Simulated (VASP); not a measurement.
# Ga2Te2O in VASP: notebook

The runs below take Ga2Te2O through single point, with PBE.

All numbers are computed with VASP 6.6.1; they aren't measurements. Logs are shortened: lines on timing, memory, paths and dates and some standing lists are left out, and cuts for length are marked.

## Step 1: The cell of the first run

The typed cell holds 5 atoms: a = 4.928 Å, b = 4.928 Å, c = 5.975 Å, α = 90.00°, β = 90.00°, γ = 120.00°.

The cell was generated, and may not be a known phase.

## Step 2: Single point, PBE

File INCAR:

```
ALGO = Normal ; EDIFF = 1E-6
ENCUT = 600 ; GGA = PE
GGA_COMPAT = False ; ISIF = 2
ISMEAR = 0 ; LASPH = True
LCHARG = False ; LREAL = False
LWAVE = False ; NBANDS = 30
NELM = 120 ; PREC = Accurate
SIGMA = 0.15
```

File KPOINTS:

```
k-points
0
Gamma
  3 3 3
```

File POSCAR:

```
Ga2Te2O
1.0
    4.9279000645     -0.0000000026      0.0000000000
   -2.4639500300      4.2676866445      0.0000000000
    0.0000000000      0.0000000000      5.9751530919
Ga Te O
2 2 1
Direct
    0.3333333333      0.6666666667      0.7974134763
    0.6666666667      0.3333333333      0.7974134763
    0.3333333333      0.6666666667      0.2974809919
    0.6666666667      0.3333333333      0.2974809919
    0.0000000000      0.0000000000      0.7975216237
```

Potentials or basis: VASP PAW PBE potentials, release 64 (Ga_d, Te, O).

On the command line:

```
> cat potpaw_PBE.64/Ga_d/POTCAR potpaw_PBE.64/Te/POTCAR potpaw_PBE.64/O/POTCAR > POTCAR
> mpirun -np 1 vasp_std > vasp.out
```

OUTCAR:

```text
EDIFF = 1E-6
   ENCUT = 600
   GGA = PE
   ISIF = 2
   ISMEAR = 0
   LASPH = True
   LREAL = False
   NELM = 120
   PREC = Accurate

 ion  position               nearest neighbor table
   1  0.333  0.667  0.797-   2 2.85   2 2.85   2 2.85   3 2.99   3 2.99
   2  0.667  0.333  0.797-   1 2.85   1 2.85   1 2.85   4 2.99   4 2.99
   3  0.333  0.667  0.297-   4 2.85   4 2.85   4 2.85   1 2.99   1 2.99
   4  0.667  0.333  0.297-   3 2.85   3 2.85   3 2.85   2 2.99   2 2.99
   5  0.000  0.000  0.798-

  LATTYP: Found a hexagonal cell.
 ALAT       =     4.9279000645
 C/A-ratio  =     1.2125150700

  Lattice vectors:

 A1 = (   4.9279000645,  -0.0000000026,   0.0000000000)
 A2 = (  -2.4639500300,   4.2676866445,   0.0000000000)
 A3 = (   0.0000000000,   0.0000000000,   5.9751530919)

Analysis of symmetry for initial positions (statically):
=====================================================================
 Subroutine PRICEL returns:
 Original cell was already a primitive cell.

 Routine SETGRP: Setting up the symmetry group for a
 hexagonal supercell.

 Subroutine GETGRP returns: Found 12 space group operations
 (whereof 12 operations were pure point group operations)
 out of a pool of 24 trial point group operations.

The static configuration has the point symmetry C_6v.

Analysis of symmetry for dynamics (positions and initial velocities):
=====================================================================
 Subroutine PRICEL returns:
 Original cell was already a primitive cell.

 Routine SETGRP: Setting up the symmetry group for a
 hexagonal supercell.

 Subroutine GETGRP returns: Found 12 space group operations
 (whereof 12 operations were pure point group operations)
 out of a pool of 24 trial point group operations.

The dynamic configuration has the point symmetry C_6v.

 Subroutine INISYM returns: Found 12 space group operations
 (whereof 12 operations are pure point group operations),
 and found     1 'primitive' translations

----------------------------------------------------------------------------------------

                                     Primitive cell

  volume of cell :     125.6619

  direct lattice vectors                    reciprocal lattice vectors
     4.927900065 -0.000000003  0.000000000     0.202926193  0.117159492  0.000000000
    -2.463950030  4.267686645  0.000000000     0.000000000  0.234318984  0.000000000
     0.000000000  0.000000000  5.975153092     0.000000000  0.000000000  0.167359729

  length of vectors
     4.927900065  4.927900065  5.975153092     0.234318984  0.234318984  0.167359729

  position of ions in fractional coordinates (direct lattice)
     0.333333333  0.666666667  0.797413476
     0.666666667  0.333333333  0.797413476
     0.333333333  0.666666667  0.297480992
     0.666666667  0.333333333  0.297480992
     0.000000000  0.000000000  0.797521624

  ion indices of the primitive-cell ions
   primitive index   ion index
                 1           1
                 2           2
                 3           3
                 4           4
                 5           5

----------------------------------------------------------------------------------------

 KPOINTS: k-points

Automatic generation of k-mesh.
 Grid dimensions read from file:
 generate k-points for:    3    3    3

 Generating k-lattice:

  Cartesian coordinates                     Fractional coordinates (reciprocal lattice)
     0.067642064  0.039053164  0.000000000     0.333333333  0.000000000  0.000000000
     0.000000000  0.078106328  0.000000000     0.000000000  0.333333333  0.000000000
     0.000000000  0.000000000  0.055786576     0.000000000  0.000000000  0.333333333

  Length of vectors
     0.078106328  0.078106328  0.055786576

  Shift w.r.t. Gamma in fractional coordinates (k-lattice)
     0.000000000  0.000000000  0.000000000

 Subroutine IBZKPT returns following result:
 ===========================================

 Found      6 irreducible k-points:

 Following reciprocal coordinates:
            Coordinates               Weight
  0.000000  0.000000  0.000000      1.000000
  0.333333  0.000000  0.000000      6.000000
  0.333333  0.333333  0.000000      2.000000
  0.000000  0.000000  0.333333      2.000000
  0.333333  0.000000  0.333333     12.000000
  0.333333  0.333333  0.333333      4.000000
   k-points           NKPTS =      6   k-points in BZ     NKDIM =      6   number of bands    NBANDS=     30
   number of dos      NEDOS =    301   number of ions     NIONS =      5
   total plane-waves  NPLWV =  76800
   dimension x,y,z NGX =    40 NGY =   40 NGZ =   48
   dimension x,y,z NGXF=    80 NGYF=   80 NGZF=   96
   ions per type =               2   2   1
   NGX,Y,Z   is equivalent  to a cutoff of  13.49, 13.49, 13.35 a.u.
   NGXF,Y,Z  is equivalent  to a cutoff of  26.99, 26.99, 26.71 a.u.
 SYSTEM =  unknown system
   PREC   = accura    normal or accurate (medium, high low for compatibility)
   ISTART =      0    job   : 0-new  1-cont  2-samecut
   ICHARG =      2    charge: 1-file 2-atom 10-const
   ISPIN  =      1    spin polarized calculation?
   LNONCOLLINEAR =      F non collinear calculations
   LSORBIT =      F    spin-orbit coupling
   LASPH  =      T    aspherical Exc in radial PAW
   ENCUT  =  600.0 eV  44.10 Ry    6.64 a.u.   9.84  9.84 11.93*2*pi/ulx,y,z
   NELM   =    120;   NELMIN=  2; NELMDL= -5     # of ELM steps
   EDIFF  = 0.1E-05   stopping-criterion for ELM
   LREAL  =      F    real-space projection
   EDIFFG = 0.1E-04   stopping-criterion for IOM
   NSW    =      0    number of steps for IOM
   IBRION =     -1    ionic relax: 0-MD 1-quasi-New 2-CG
   NFREE  =      0    steps in history (QN), initial steepest desc. (CG)
   ISIF   =      2    stress and relaxation
   ISYM   =      2    0-nonsym 1-usesym 2-fastsym
   POTIM  = 0.5000    time-step for ionic-motion
   TEBEG  =    0.0;   TEEND  =   0.0 temperature during run
   PSTRESS=    0.0 pullay stress
   NELECT =      44.0000    total number of electrons
   NUPDOWN=      -1.0000    fix difference up-down
   EMIN   =  10.00;   EMAX   =-10.00  energy-range for DOS
   EFERMI =   0.00;   METHOD = LEGACY
   ISMEAR =     0;   SIGMA  =   0.15  broadening in eV -4-tet -1-fermi 0-gaus
   EFERMI_NEDOS =   21; number of points for ismear=-14 and -15
   IALGO  =     38    algorithm
   IMIX   =      4    mixing-type and parameters
     AMIX     =   0.40;   BMIX     =  1.00
     AMIX_MAG =   1.60;   BMIX_MAG =  1.00
  volume/ion in A,a.u.               =      25.13       169.60
  Fermi-wavevector in a.u.,A,eV,Ry     =   1.153873  2.180503 18.115099  1.331422
  Thomas-Fermi vector in A             =   2.290513
   LORBIT       =      0    0 simple, 1 ext, 2 COOP (PROOUT), +10 PAW based schemes
   GGA     = PE    functional components
   LHFCALC =     F    Hartree Fock is set to
   AEXX    =    0.0000 exact exchange contribution
   IVDW    =     0    specifies the selected vdW correction
   LEPSILON=     F    determine dielectric tensor
   LRPA    =     F    only Hartree local field effects (RPA)
 non-spin polarized calculation
 Gauss-broadening in eV      SIGMA  =   0.15
  energy-cutoff  :      600.00
  volume of cell :      125.66
 maximum number of plane-waves:      4209
 NGX is ok and might be reduce to    40

 number of electron      44.0000002 magnetization

 Free energy of the ion-electron system (eV)
  ---------------------------------------------------
  ext. energy  EPLUGINS =         0.00000000
  ---------------------------------------------------
  free energy    TOTEN  =       -15.52497106 eV

  energy without entropy =      -15.49077861  energy(sigma->0) =      -15.50787484

 E-fermi :   4.5138     XC(G=0):  -9.3246

 val. band max:        4.4374914479   @ k =   0.3333   0.3333   0.3333
 cond. band min:       4.7086718528   @ k =   0.3333   0.0000   0.3333
 fundamental gap:      0.2711804050
 Fermi energy:         4.5138150579

 k-point     1 :       0.0000    0.0000    0.0000
  band No.  band energies     occupation
      1     -11.1306      2.00000
      2     -10.4298      2.00000
      3     -10.3364      2.00000
      4     -10.3364      2.00000
      5     -10.3339      2.00000
      6     -10.3339      2.00000
[... 22 lines left out ...]
     29       9.8889      0.00000
     30       9.8889      0.00000

 k-point     2 :       0.3333    0.0000    0.0000
  band No.  band energies     occupation
      1     -11.0911      2.00000
      2     -10.4176      2.00000
      3     -10.3793      2.00000
      4     -10.3619      2.00000
      5     -10.3426      2.00000
      6     -10.3243      2.00000
[... 22 lines left out ...]
     29      10.3413      0.00000
     30      11.0601      0.00000

 k-point     3 :       0.3333    0.3333    0.0000
  band No.  band energies     occupation
      1     -11.0849      2.00000
      2     -10.3854      2.00000
      3     -10.3854      2.00000
      4     -10.3495      2.00000
      5     -10.3491      2.00000
      6     -10.2966      2.00000
[... 22 lines left out ...]
     29      10.3249      0.00000
     30      11.0635      0.00000

 k-point     4 :       0.0000    0.0000    0.3333
  band No.  band energies     occupation
      1     -11.1240      2.00000
      2     -10.3674      2.00000
      3     -10.3372      2.00000
      4     -10.3372      2.00000
      5     -10.3338      2.00000
      6     -10.3338      2.00000
[... 22 lines left out ...]
     29      10.8486      0.00000
     30      10.8486      0.00000

 k-point     5 :       0.3333    0.0000    0.3333
  band No.  band energies     occupation
      1     -11.0890      2.00000
      2     -10.4001      2.00000
      3     -10.3793      2.00000
      4     -10.3550      2.00000
      5     -10.3435      2.00000
      6     -10.3255      2.00000
[... 22 lines left out ...]
     29      10.4551      0.00000
     30      10.7066      0.00000

 k-point     6 :       0.3333    0.3333    0.3333
  band No.  band energies     occupation
      1     -11.0842      2.00000
      2     -10.3775      2.00000
      3     -10.3775      2.00000
      4     -10.3503      2.00000
      5     -10.3494      2.00000
      6     -10.2981      2.00000
[... 22 lines left out ...]
     29       9.6638      0.00000
     30       9.6638      0.00000

------------------------ aborting loop because EDIFF is reached ----------------------------------------

  FORCE on cell =-STRESS in cart. coord.  units (eV):
  Direction    XX          YY          ZZ          XY          YZ          ZX
  --------------------------------------------------------------------------------------
  -------------------------------------------------------------------------------------
  Total        0.2000121      0.2000121      0.2533617     -0.0000000      0.0000000      0.0000000
  in kB        2.5501357      2.5501357      3.2303389     -0.0000000      0.0000000      0.0000000
  external PRESSURE =       2.7768701 kB  Pullay stress =       0.0000000 kB

 VOLUME and BASIS-vectors are now :
 -----------------------------------------------------------------------------
  energy-cutoff  :      600.00
  volume of cell :      125.66
      direct lattice vectors                 reciprocal lattice vectors
     4.927900065 -0.000000003  0.000000000     0.202926193  0.117159492  0.000000000
    -2.463950030  4.267686645  0.000000000     0.000000000  0.234318984  0.000000000
     0.000000000  0.000000000  5.975153092     0.000000000  0.000000000  0.167359729

 POSITION                                       TOTAL-FORCE (eV/Angst)
 -----------------------------------------------------------------------------------
      0.00000      2.84512      4.76467        -0.000000     -0.000000      0.001637
      2.46395      1.42256      4.76467         0.000000      0.000000      0.001637
      0.00000      2.84512      1.77749        -0.000000      0.000000     -0.001171
      2.46395      1.42256      1.77749         0.000000     -0.000000     -0.001171
      0.00000      0.00000      4.76531        -0.000000      0.000000     -0.000933
 -----------------------------------------------------------------------------------
    total drift:                               -0.000000     -0.000000     -0.000228

  FREE ENERGIE OF THE ION-ELECTRON SYSTEM (eV)
  ---------------------------------------------------
  free  energy   TOTEN  =       -15.5249710617 eV

  energy  without entropy=      -15.4907786106  energy(sigma->0) =      -15.50787484
```

Wall time 53 s (1 thread of Intel Xeon 8481C, shared host); peak memory 0.27 GiB.

What came out:

```
Free energy            : -15.5250 eV
Pressure               : 0.3 GPa
Band gap on the k mesh : zero (bands 22 and 23 overlap by 0.44 eV)
```

Levels at points of the mesh, in eV from the Fermi level:
```csv
k point,band 21,band 22,band 23,band 24,band 25,band 26
"(0.00, 0.00, 0.00)",-0.87,-0.52,-0.09,-0.09,0.97,0.97
```

Caveat: the k points lie up to 0.49 Å⁻¹ apart; semilocal functionals underestimate gaps, and a narrow one can read as zero; spin-orbit coupling is left out, which moves the levels of the heavy elements.

## Step 3: Single point, PBE

This run uses another cell than the first one, of 29.31 Å³/atom.

File INCAR:

```
SYSTEM = Ga2Te2O
PREC = Accurate ; ENCUT = 600
EDIFF = 1E-6 ; ISMEAR = 0
SIGMA = 0.15 ; LREAL = .False.
LASPH = .True. ; NELM = 120
ALGO = Normal ; ISIF = 2
LWAVE = .False. ; LCHARG = .False.
GGA = PE ; NBANDS = 30
GGA_COMPAT = .False.
```

File KPOINTS:

```
regular mesh
0
Gamma
  3 3 2
  0 0 0
```

File POSCAR:

```
Ga2Te2O
1.0
    4.7999965959      0.0000000029      0.0000000000
   -2.3999983005      4.1569189887      0.0000000000
    0.0000000000      0.0000000000      7.3458521950
Ga Te O
2 2 1
Direct
    0.3333333333      0.6666666667      0.0455903862
    0.6666666667      0.3333333333      0.0455903862
    0.0000000000      0.0000000000      0.8198940876
    0.0000000000      0.0000000000      0.2712616997
    0.0000000000      0.0000000000      0.5455622304
```

Potentials or basis: VASP PAW PBE potentials, release 64 (Ga_d, Te, O).

On the command line:

```
> cat potpaw_PBE.64/Ga_d/POTCAR potpaw_PBE.64/Te/POTCAR potpaw_PBE.64/O/POTCAR > POTCAR
> mpirun -np 1 vasp_std > vasp.out
```

Run time: 43 s. Hardware: 1 thread of Intel Xeon 8481C, shared host; peak memory 0.3 GiB.

It converged, with:

- Free energy: -17.3484 eV
- Pressure: 0.1 GPa
- Largest force: 0.048 eV/Å
- Band gap on the k mesh: zero (bands 22 and 23 overlap by 1.46 eV)

Forces on the atoms (eV/Å):
```
Ga   0.000  0.000  0.000
Ga   0.000  0.000  0.000
Te   0.000  0.000 -0.048
Te   0.000  0.000  0.047
O    0.000  0.000  0.002
```

Stress tensor (GPa, compression positive):
```
 0.09  0.00  0.00
 0.00  0.09  0.00
 0.00  0.00 -0.01
```

Levels at points of the mesh, in eV from the Fermi level:
```
           k point  band 19  band 20  band 21  band 22  band 23  band 24  band 25  band 26
(0.00, 0.00, 0.00)    -1.30    -0.95    -0.89    -0.89    -0.89    -0.11    -0.11     1.44
(0.00, 0.00, 0.50)    -2.23    -0.89    -0.11    -0.11     0.10     0.10     0.82     1.38
```

Caveat: the k points lie up to 0.50 Å⁻¹ apart, too coarse for converged energies and pressures of a metal; spin-orbit coupling is left out, which moves the levels of the heavy elements.

The gap in the log of VASP goes by the Fermi energy; the results here count the filled bands.